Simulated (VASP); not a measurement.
# Be16H (a cell with a defect) in VASP: further runs, part 2 of 2

VASP 6.6.1.

### Step 3. Single point, PBE

Contents of INCAR:

```
SYSTEM = Be16H
PREC = Accurate
ENCUT = 520
EDIFF = 1E-6
ISMEAR = -1
SIGMA = 0.1
LREAL = Auto
LASPH = .TRUE.
NELM = 60
ALGO = Normal
ISIF = 2
LWAVE = .FALSE.
LCHARG = .FALSE.
GGA = PE
NBANDS = 30
```

Contents of KPOINTS:

```
Automatic mesh
0
G
  4 4 3
  0 0 0
```

Contents of POSCAR:

```
Be16H
1.0
   -2.2900000000     -3.9663960000      0.0000000000
    3.4350000000     -1.9831980000      0.0000000000
    0.0000000000      0.0000000000      7.1768600000
Be H
16 1
Direct
    0.6902086643      0.4972570135      0.0183785109
    0.4567409967      0.3444357737      0.2550279649
    0.7496466109      0.4970278716      0.4822303904
    0.4677833029      0.3849268599      0.7456603584
    0.4723871525      0.0042988586     -0.0024801933
    0.2327900642      0.8384248172      0.2285261242
    0.5105023194      0.0401602071      0.5058479614
    0.2291639273      0.8910583387      0.7547590450
    0.2192859468      0.5001644303      0.0079839930
   -0.0243055144      0.3285124809      0.2369420610
    0.2326547013      0.5188585927      0.4975852950
   -0.0339939337      0.3842951650      0.7451726800
   -0.0321289573      0.0123215976     -0.0106453240
    0.7283652825      0.8110208143      0.2480471961
   -0.0065193572      0.0198459016      0.4825090639
    0.7059912323      0.8844599482      0.7434170375
    0.4629465777      0.6637111100      0.3803891953
```

Potentials or basis: VASP PAW PBE potentials, release 64 (Be, H).

The run is started by

```console
$ cat potpaw_PBE.64/Be/POTCAR potpaw_PBE.64/H/POTCAR > POTCAR
$ mpirun -np 1 vasp_std > vasp.out
```

OUTCAR:

```text
SYSTEM = Be16H
   PREC = Accurate
   ENCUT = 520
   EDIFF = 1E-6
   ISMEAR = -1
   LREAL = Auto
   LASPH = .TRUE.
   NELM = 60
   ISIF = 2
   GGA = PE

 ion  position               nearest neighbor table
   1  0.690  0.497  0.018-  14 2.07   2 2.10  10 2.15   9 2.16   5 2.20   5 2.25   4 2.25  13 2.32
                            12 2.38
   2  0.457  0.344  0.255-  17 1.55   1 2.10  11 2.14   9 2.17   7 2.18   3 2.20  10 2.21   6 2.22
                            14 2.23   6 2.26   5 2.29  10 2.38
[... 1006 lines left out ...]
  Total        1.3503901      0.8208599      3.1126170     -0.2196450      0.1897900     -0.2440118
  in kB       16.5948682     10.0875006     38.2507748     -2.6992048      2.3323183     -2.9986472
  external PRESSURE =      21.6443812 kB  Pullay stress =       0.0000000 kB

 VOLUME and BASIS-vectors are now :
 -----------------------------------------------------------------------------
  energy-cutoff  :      520.00
  volume of cell :      130.38
      direct lattice vectors                 reciprocal lattice vectors
    -2.290000000 -3.966396000  0.000000000    -0.109170306 -0.189088533  0.000000000
     3.435000000 -1.983198000  0.000000000     0.218340611 -0.126059022  0.000000000
     0.000000000  0.000000000  7.176860000     0.000000000  0.000000000  0.139336702

 POSITION                                       TOTAL-FORCE (eV/Angst)
 -----------------------------------------------------------------------------------
      0.12750     -3.72380      0.13190        -0.254697     -1.014639     -1.348885
      0.13720     -2.49470      1.83030        -0.863936     -0.013358     -0.382670
     -0.00940     -3.95910      3.46090         0.434081     -0.087803      1.050394
      0.25100     -2.61880      5.35150        -0.369855     -0.039135      0.573566
     -1.06700     -1.88220      7.15906         0.203193     -0.258598      0.112559
      2.34690     -2.58610      1.64010         0.575397      0.346548      0.874924
[... 9 lines left out ...]
      1.42140     -4.55430      5.33540        -1.092235     -0.534967      0.382246
      1.21970     -3.15250      2.73000         0.281362     -0.415642     -0.234590
 -----------------------------------------------------------------------------------
    total drift:                                0.000460     -0.000641      0.000607

  FREE ENERGIE OF THE ION-ELECTRON SYSTEM (eV)
  ---------------------------------------------------
  free  energy   TOTEN  =       -60.7137031386 eV

  energy  without entropy=      -60.6325189013  energy(sigma->0) =      -60.67311102
```

OSZICAR:

```text
N       E                     dE             d eps       ncg     rms          rms(c)
DAV:   1     0.357595387515E+02    0.35760E+02   -0.12605E+04  1560   0.932E+02
DAV:   2    -0.572243822221E+02   -0.92984E+02   -0.85922E+02  2048   0.172E+02
DAV:   3    -0.614446948096E+02   -0.42203E+01   -0.41211E+01  2084   0.303E+01
DAV:   4    -0.614917381062E+02   -0.47043E-01   -0.46750E-01  1960   0.370E+00
DAV:   5    -0.614922980552E+02   -0.55995E-03   -0.55962E-03  1974   0.311E-01    0.410E+00
DAV:   6    -0.608933491726E+02    0.59895E+00   -0.29923E-01  1972   0.326E+00    0.238E+00
DAV:   7    -0.607304914164E+02    0.16286E+00   -0.18348E-01  1970   0.220E+00    0.881E-01
DAV:   8    -0.607148831700E+02    0.15608E-01   -0.17807E-02  2002   0.786E-01    0.255E-01
DAV:   9    -0.607137135095E+02    0.11697E-02   -0.11830E-03  1924   0.202E-01    0.488E-02
DAV:  10    -0.607136994768E+02    0.14033E-04   -0.18713E-04  2026   0.587E-02    0.107E-02
DAV:  11    -0.607137007303E+02   -0.12534E-05   -0.12947E-05  1890   0.164E-02    0.346E-03
DAV:  12    -0.607137025793E+02   -0.18490E-05   -0.88064E-07  1248   0.489E-03    0.861E-04
DAV:  13    -0.607137031386E+02   -0.55934E-06   -0.82813E-08  1224   0.183E-03
   1 F= -.60713703E+02 E0= -.60673111E+02  d E =-.811842E-01
```

It took 2.4 min on 1 thread of Intel Xeon 8481C, shared host; peak memory 0.26 GiB.

What came out:

```
Free energy            : -60.7137 eV
Pressure               : 2.2 GPa
Largest force          : 1.707 eV/Å
Band gap on the k mesh : zero (an odd number of electrons rules out a gap without spin polarisation)
```

Forces in eV/Å, atoms in the order of the input:
```
Be  -0.255 -1.015 -1.349
Be  -0.864 -0.013 -0.383
Be   0.434 -0.088  1.050
Be  -0.370 -0.039  0.574
Be   0.203 -0.259  0.113
Be   0.575  0.347  0.875
Be   0.244  1.012 -0.457
Be  -0.345  0.620 -0.839
Be   0.272  0.115 -0.934
Be   0.190  0.178  0.344
Be   0.275  0.763  0.469
Be  -0.430  0.141  0.174
Be   0.034  0.164  0.148
Be   0.852 -1.129 -0.486
Be  -0.005  0.153  0.552
Be  -1.092 -0.535  0.382
H    0.281 -0.416 -0.235
```

Levels at points of the mesh, in eV from the Fermi level:
| k point | band 14 | band 15 | band 16 | band 17 | band 18 | band 19 |
| --- | --- | --- | --- | --- | --- | --- |
| (0.00, 0.00, 0.00) | -3.24 | -0.30 | -0.03 | 0.14 | 0.35 | 0.56 |
| (0.50, 0.00, 0.00) | -2.31 | -2.15 | -1.70 | -0.74 | -0.06 | 0.09 |
| (0.00, 0.50, 0.00) | -3.64 | -2.92 | -2.60 | 0.18 | 0.34 | 0.52 |
| (0.50, 0.50, 0.00) | -1.15 | -0.91 | -0.66 | 0.19 | 0.35 | 0.47 |

Caveat: the k points lie up to 0.40 Å⁻¹ apart, too coarse for converged energies and pressures of a metal.

### Step 4. Single point, PBE

Contents of INCAR:

```
SYSTEM = Be16H
ALGO = Normal
EDIFF = 1E-6
ENCUT = 520
GGA = PE
ISIF = 2
ISMEAR = -1
LASPH = .TRUE.
LCHARG = .FALSE.
LREAL = Auto
LWAVE = .FALSE.
NBANDS = 30
NELM = 100
PREC = Accurate
SIGMA = 0.1
```

Contents of KPOINTS:

```
k-points
0
G
  4 4 3
  0 0 0
```

Contents of POSCAR:

```
Be16H
1.0
   -2.2900000000     -3.9663960000      0.0000000000
    3.4350000000     -1.9831980000      0.0000000000
    0.0000000000      0.0000000000      7.1768600000
Be H
16 1
Direct
    0.7188678075      0.5482990623     -0.0330924666
    0.4833514794      0.3389155423      0.2088517820
    0.7253888125      0.5828065154      0.5023227428
    0.4799890901      0.3428165987      0.7411458493
    0.4597251065      0.0024950492     -0.0319777730
    0.2090819975      0.8750502982      0.2418049119
    0.4300360212      0.0141724858      0.4902979855
    0.2248209422      0.8191673822      0.7366174065
    0.2047943859      0.5380725309     -0.0134041907
   -0.0546767736      0.3344949602      0.2543312814
    0.1894454249      0.4808821028      0.5023645438
    0.0051328844      0.3263622432      0.7508576174
   -0.0142677310     -0.0032818352     -0.0072594422
    0.7455659001      0.8325897849      0.2222420390
   -0.0599267520      0.0342846399      0.5171063669
    0.7275732908      0.8576835039      0.7598030336
    0.4670817929      0.6848376436      0.3328335790
```

The run is started by

```console
$ cat potpaw_PBE.64/Be/POTCAR potpaw_PBE.64/H/POTCAR > POTCAR
$ mpirun -np 1 vasp_std > vasp.out
```

Wall time 96 s (1 thread of Intel Xeon 8481C, shared host); peak memory 0.27 GiB.

The run converged. Its results:

```yaml
Free_energy: -60.2220 eV
Pressure: 3.8 GPa
Largest_force: 2.047 eV/Å
Band_gap_on_the_k_mesh: zero (an odd number of electrons rules out a gap without spin polarisation)
```

Forces in eV/Å, atoms in the order of the input:
```
Be  -1.403  0.751  1.288
Be   0.405  0.298  0.737
Be  -1.587  1.089 -0.136
Be   0.315 -0.086 -0.552
Be   0.359 -0.356  0.995
Be  -0.289  0.286 -0.363
Be  -0.249 -1.191  0.035
Be   0.448  0.065  0.022
Be  -1.049  0.026  0.442
Be  -0.184 -0.544 -0.604
Be   0.266 -1.022 -0.486
Be   0.706  0.703  0.406
Be   1.199 -0.231 -0.031
Be   0.667  0.512  0.519
Be  -0.036 -0.136 -0.971
Be   0.400 -0.187 -1.680
H    0.032  0.023  0.378
```

Stress tensor (GPa, compression positive):
```
 2.29 -2.92 -0.93
-2.92  3.05 -0.04
-0.93 -0.04  6.12
```

Levels at points of the mesh, in eV from the Fermi level:
| k point | band 12 | band 13 | band 14 | band 15 | band 16 | band 17 | band 18 | band 19 | band 20 | band 21 |
| --- | --- | --- | --- | --- | --- | --- | --- | --- | --- | --- |
| (0.00, 0.00, 0.00) | -4.14 | -3.98 | -3.84 | -0.52 | 0.04 | 0.17 | 0.37 | 0.56 | 1.00 | 1.30 |
| (0.50, 0.00, 0.00) | -2.91 | -2.76 | -2.56 | -2.30 | -2.06 | -0.50 | 0.22 | 0.28 | 0.49 | 0.67 |
| (0.00, 0.50, 0.00) | -3.93 | -3.81 | -3.21 | -2.97 | -2.26 | -0.04 | 0.10 | 0.34 | 0.43 | 0.82 |
| (0.50, 0.50, 0.00) | -6.10 | -1.75 | -1.35 | -0.91 | -0.47 | 0.24 | 0.39 | 0.70 | 0.98 | 3.92 |

Caveat: the k points lie up to 0.40 Å⁻¹ apart, too coarse for converged energies and pressures of a metal; the atoms stand as in a frame of molecular dynamics.

### Step 5. Summary

| cell | gap on the mesh (eV) | pressure (GPa) | largest force (eV/Å) |
| --- | --- | --- | --- |
| as given, atomic positions A | none | 4.8 | 2.66 |
| as given, atomic positions B | none | 2.2 | 1.71 |
| as given, atomic positions C | none | 3.8 | 2.05 |

Alike in all rows: task single point; level PBE; potentials or basis VASP PAW PBE potentials, release 64 (Be, H); no spin polarisation; k mesh 4 × 4 × 3; cutoff (eV) 520; smearing fermi-dirac 0.1 eV.

Caveats: all runs use coarse meshes; the atoms stand as in a frame of molecular dynamics (at least some runs).

Absolute energies hang on the potentials; compare differences alone.
